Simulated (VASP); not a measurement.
# InAs in VASP: notebook, part 2 of 2

VASP 6.6.1. The steps go on from the part before.

### Step 5. Single point, PBE+D3(BJ)

Input file INCAR:

```
SYSTEM = InAs
  ALGO = Normal
  DIPOL = 0.5 0.5 0.413
  EDIFF = 1E-6
  ENCUT = 400
  GGA = PE
  GGA_COMPAT = .False.
  IDIPOL = 3
  ISIF = 2
  ISMEAR = 0
  IVDW = 12
  LASPH = .True.
  LCHARG = .False.
  LDIPOL = .True.
  LREAL = .False.
  LWAVE = .False.
  NBANDS = 26
  NELM = 120
  NELMDL = -8
  PREC = Accurate
  SIGMA = 0.05
```

Input file KPOINTS:

```
k-points
0
Gamma
  6 6 1
  0 0 0
```

Input file POSCAR:

```
InAs
1.0
    4.3353559979      0.0000000000      0.0000000000
   -2.1676779990      3.7545284287      0.0000000000
    0.0000000000      0.0000000000     18.8390615430
In As
2 2
Direct
    0.3333333333      0.6666666667      0.2744048986
    0.3333333333      0.6666666667      0.5880898854
    0.6666666667      0.3333333333      0.2388654015
    0.6666666667      0.3333333333      0.5525503883
```

Potentials or basis: VASP PAW PBE potentials, release 64 (In_d, As).

Started as:

```bash
$ cat potpaw_PBE.64/In_d/POTCAR potpaw_PBE.64/As/POTCAR > POTCAR
$ mpirun -np 1 vasp_std > vasp.out
```

OUTCAR:

```text
SYSTEM = InAs
   EDIFF = 1E-6
   ENCUT = 400
   GGA = PE
   ISIF = 2
   ISMEAR = 0
   IVDW = 12
   LASPH = .True.
   LREAL = .False.
   NELM = 120
   NELMDL = -8
   PREC = Accurate
 IVDW          = 12

 ion  position               nearest neighbor table
   1  0.333  0.667  0.274-   3 2.59   3 2.59   3 2.59
   2  0.333  0.667  0.588-   4 2.59   4 2.59   4 2.59
   3  0.667  0.333  0.239-   1 2.59   1 2.59   1 2.59
   4  0.667  0.333  0.553-   2 2.59   2 2.59   2 2.59

  LATTYP: Found a hexagonal cell.
 ALAT       =     4.3353559979
 C/A-ratio  =     4.3454474216

  Lattice vectors:

 A1 = (   4.3353559979,   0.0000000000,   0.0000000000)
 A2 = (  -2.1676779990,   3.7545284287,   0.0000000000)
 A3 = (   0.0000000000,   0.0000000000,  18.8390615430)

Analysis of symmetry for initial positions (statically):
=====================================================================
 Subroutine PRICEL returns:
 Original cell was already a primitive cell.

 Routine SETGRP: Setting up the symmetry group for a
 hexagonal supercell.

 Subroutine GETGRP returns: Found  6 space group operations
 (whereof  6 operations were pure point group operations)
 out of a pool of 24 trial point group operations.

The static configuration has the point symmetry C_3v.

Analysis of symmetry for dynamics (positions and initial velocities):
=====================================================================
 Subroutine PRICEL returns:
 Original cell was already a primitive cell.

 Routine SETGRP: Setting up the symmetry group for a
 hexagonal supercell.

 Subroutine GETGRP returns: Found  6 space group operations
 (whereof  6 operations were pure point group operations)
 out of a pool of 24 trial point group operations.

The dynamic configuration has the point symmetry C_3v.

 Subroutine INISYM returns: Found  6 space group operations
 (whereof  6 operations are pure point group operations),
[... 105 lines left out ...]
  Thomas-Fermi vector in A             =   1.909128
   LORBIT       =      0    0 simple, 1 ext, 2 COOP (PROOUT), +10 PAW based schemes
   GGA     = PE    functional components
   LHFCALC =     F    Hartree Fock is set to
   AEXX    =    0.0000 exact exchange contribution
   IVDW    =    12    specifies the selected vdW correction
   LEPSILON=     F    determine dielectric tensor
   LRPA    =     F    only Hartree local field effects (RPA)
 non-spin polarized calculation
 Gauss-broadening in eV      SIGMA  =   0.05
  energy-cutoff  :      400.00
  volume of cell :      306.65
 maximum number of plane-waves:      5613
   NGX = 15   NGY = 15   NGZ = 61

 number of electron      35.9999997 magnetization

 dipolmoment           0.000000      0.000000     -0.152850 electrons x Angstroem

 Free energy of the ion-electron system (eV)
  ---------------------------------------------------
  ext. energy  EPLUGINS =         0.00000000
  ---------------------------------------------------
  free energy    TOTEN  =       -13.81203606 eV

  energy without entropy =      -13.81117144  energy(sigma->0) =      -13.81160375

 E-fermi :  -1.3141     XC(G=0):  -4.3283

 val. band max:       -1.3712195363   @ k =   0.0000   0.0000   0.0000
 cond. band min:      -1.2718627114   @ k =   0.0000   0.0000   0.0000
 fundamental gap:      0.0993568249
 Fermi energy:        -1.3141121510

 k-point     1 :       0.0000    0.0000    0.0000
  band No.  band energies     occupation
      1     -16.1970      2.00000
      2     -16.0825      2.00000
      3     -16.0825      2.00000
      4     -15.9966      2.00000
      5     -15.9966      2.00000
      6     -15.4606      2.00000
[... 192 lines left out ...]
     25       4.3665      0.00000
     26       4.9949      0.00000

------------------------ aborting loop because EDIFF is reached ----------------------------------------

 vacuum level on the upper side and lower side of the slab       (xc-potential included)        -0.962         0.709

 Edisp (eV)   -0.60831

 E8    (eV) :    -0.2873

  FORCE on cell =-STRESS in cart. coord.  units (eV):
  Direction    XX          YY          ZZ          XY          YZ          ZX
  --------------------------------------------------------------------------------------
  -------------------------------------------------------------------------------------
  Total      -0.01020    -0.01020    -0.32145     0.00000     0.00000     0.00000
  in kB      -0.05329    -0.05329    -1.67953     0.00000     0.00000     0.00000
  external pressure =       -0.60 kB  Pullay stress =        0.00 kB

 VOLUME and BASIS-vectors are now :
 -----------------------------------------------------------------------------
  energy-cutoff  :      400.00
  volume of cell :      306.65
      direct lattice vectors                 reciprocal lattice vectors
     4.335355998  0.000000000  0.000000000     0.230661565  0.133172517  0.000000000
    -2.167677999  3.754528429  0.000000000     0.000000000  0.266345033  0.000000000
     0.000000000  0.000000000 18.839061543     0.000000000  0.000000000  0.053081200

 POSITION                                       TOTAL-FORCE (eV/Angst)
 -----------------------------------------------------------------------------------
     -0.00000      2.50302      5.16953         0.000000     -0.000000      0.065276
     -0.00000      2.50302     11.07906        -0.000000      0.000000     -0.012025
      2.16768      1.25151      4.50000        -0.000000      0.000000     -0.013480
      2.16768      1.25151     10.40953        -0.000000      0.000000     -0.039772
 -----------------------------------------------------------------------------------
    total drift:                               -0.000001      0.000001     -0.002246

  FREE ENERGIE OF THE ION-ELECTRON SYSTEM (eV)
  ---------------------------------------------------
  free  energy   TOTEN  =       -14.4203432983 eV

  energy  without entropy=      -14.4194786749  energy(sigma->0) =      -14.41991099

 vacuum level on the upper side and lower side of the slab         2.237         3.963
```

OSZICAR:

```text
N       E                     dE             d eps       ncg     rms          rms(c)
DAV:   1     0.251700770841E+03    0.25170E+03   -0.12969E+04   388   0.940E+02
DAV:   2     0.105801301212E+02   -0.24112E+03   -0.23616E+03   406   0.269E+02
DAV:   3    -0.137917033343E+02   -0.24372E+02   -0.24209E+02   476   0.113E+02
[... 17 lines left out ...]
DAV:  21    -0.138120112383E+02   -0.41781E-04   -0.17374E-06   338   0.653E-03    0.181E-03
DAV:  22    -0.138120303434E+02   -0.19105E-04   -0.10424E-06   318   0.470E-03    0.790E-04
DAV:  23    -0.138120347788E+02   -0.44355E-05   -0.28570E-07   292   0.197E-03    0.652E-04
DAV:  24    -0.138120359066E+02   -0.11278E-05   -0.11817E-07   290   0.146E-03    0.260E-04
DAV:  25    -0.138120360642E+02   -0.15758E-06   -0.22659E-08   302   0.866E-04
   1 F= -.14420343E+02 E0= -.14419911E+02  d E =-.864623E-03
```

stdout:

```text
POSCAR found type information on POSCAR InAs
 POSCAR found :  2 types and       4 ions
 scaLAPACK will be used
 LDA part: xc-table for (Slater+PW92), standard interpolation
 POSCAR, INCAR and KPOINTS ok, starting setup
 FFT: planning ... GRIDC
 FFT: planning ... GRID_SOFT
 FFT: planning ... GRID
 WAVECAR not read
 entering main loop
```

Run time: 72 s. Hardware: 1 thread of Intel Xeon Platinum 8488C (Sapphire Rapids), shared host; peak memory 0.31 GiB.

What came out:

```yaml
Free_energy: -14.4203 eV
Largest_force: 0.065 eV/Å
Band_gap_on_the_k_mesh: 0.10 eV, direct
Dispersion_energy_per_atom: -0.152 eV
```

Forces on the atoms (eV/Å):
```
In   0.000  0.000  0.065
In   0.000  0.000 -0.012
As   0.000  0.000 -0.013
As   0.000  0.000 -0.040
```

Levels at points of the mesh, in eV from the valence-band top:
```tsv
k point	band 14	band 15	band 16	band 17	band 18	band 19	band 20	band 21	band 22	band 23
(0.00, 0.00, 0.00)	-2.27	-0.74	-0.74	0.00	0.00	0.10	0.85	2.42	3.44	4.25
(0.50, 0.00, 0.00)	-5.01	-1.98	-1.24	-1.22	-0.46	0.95	1.69	2.01	2.74	5.00
```

Caveat: spin-orbit coupling is left out, which moves the levels of the heavy elements.

### Step 6. Single point, PBE+D3(BJ)

Input file INCAR:

```
SYSTEM = InAs
  PREC = Accurate
  ENCUT = 400
  EDIFF = 1E-6
  ISMEAR = 0
  SIGMA = 0.05
  LREAL = .FALSE.
  LASPH = .TRUE.
  NELM = 120
  ALGO = Normal
  ISIF = 2
  LWAVE = .FALSE.
  LCHARG = .FALSE.
  LDIPOL = .TRUE.
  IDIPOL = 3
  DIPOL = 0.5 0.5 0.366
  GGA = PE
  IVDW = 12
  NBANDS = 26
  GGA_COMPAT = .FALSE.
  NELMDL = -8
```

Input file KPOINTS:

```
regular mesh
0
G
  6 6 1
  0 0 0
```

Input file POSCAR:

```
InAs
1.0
    4.3353559979      0.0000000000      0.0000000000
   -2.1676779990      3.7545284287      0.0000000000
    0.0000000000      0.0000000000     18.8390615430
In As
2 2
Direct
    0.3333333333      0.6666666667      0.2744048986
    0.0000000000      1.0000000000      0.4925437247
    0.6666666667      0.3333333333      0.2388654015
    0.3333333333      0.6666666667      0.4570042277
```

Potentials or basis: VASP PAW PBE potentials, release 64 (In_d, As).

Started as:

```bash
$ cat potpaw_PBE.64/In_d/POTCAR potpaw_PBE.64/As/POTCAR > POTCAR
$ mpirun -np 1 vasp_std > vasp.out
```

Wall time 75 s (1 thread of Intel Xeon Platinum 8488C (Sapphire Rapids), shared host); peak memory 0.31 GiB.

The run converged. Its results:

| Quantity | Value |
| --- | --- |
| Free energy | -14.7601 eV |
| Largest force | 0.422 eV/Å |
| Band gap on the k mesh | 0.05 eV, direct |
| Dispersion energy per atom | -0.192 eV |

Forces in eV/Å, atoms in the order of the input:
```
In   0.000  0.000  0.422
In   0.000  0.000 -0.067
As   0.000  0.000 -0.076
As   0.000  0.000 -0.279
```

Levels at points of the mesh, in eV from the valence-band top:
```
           k point  band 15  band 16  band 17  band 18  band 19  band 20  band 21  band 22
(0.00, 0.00, 0.00)    -1.04    -1.04     0.00     0.00     0.05     0.85     2.12     3.91
(0.50, 0.00, 0.00)    -2.27    -1.79    -1.24    -0.52     0.75     1.63     2.07     2.95
```

Caveat: spin-orbit coupling is left out, which moves the levels of the heavy elements.
